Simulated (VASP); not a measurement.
Here is a VASP 6.6.1 calculation.

The input INCAR:

```
SYSTEM = GaSb
PREC = Accurate
ENCUT = 520
EDIFF = 1E-7
ISMEAR = 0
SIGMA = 0.15
LREAL = .FALSE.
LASPH = .TRUE.
NELM = 80
ALGO = Normal
ISIF = 2
LWAVE = .FALSE.
LCHARG = .FALSE.
GGA = CA
NBANDS = 16
```

File KPOINTS:

```
regular mesh
0
G
  16 16 16
  0 0 0
```

POSCAR

```
GaSb
1.0
   -2.6903114696      2.6903114696      1.4155500000
    2.6903114696     -2.6903114696      1.4155500000
    2.6903114696      2.6903114696     -1.4155500000
Ga Sb
1 1
Direct
    0.2500000000      0.7500000000      0.5000000000
    0.0000000000      0.0000000000      0.0000000000
```

Potentials or basis: VASP PAW LDA potentials, release 64 (Ga_d, Sb).

The run is started by

```sh
$ cat potpaw_LDA.64/Ga_d/POTCAR potpaw_LDA.64/Sb/POTCAR > POTCAR
$ mpirun -np 1 vasp_std > vasp.out
```

Q: What does it give for the pressure?

A: 7.3 GPa.

Q: Estimate the band gap on the k mesh.

A: Zero (bands 9 and 10 overlap by 4.84 eV).

Stress tensor (GPa, compression positive):
```
 4.54  0.00  0.00
 0.00  4.54  0.00
 0.00  0.00 12.95
```

Caveat: the stress differs along the axes, from 5 to 13 GPa; spin-orbit coupling is left out, which moves the levels of the heavy elements.

Time and hardware: the LDA single point behind this (2 atoms in its input) took 94 s of wall time on one MPI rank of Intel Xeon 6975P-C (Granite Rapids). The host was shared, so the time is rough.
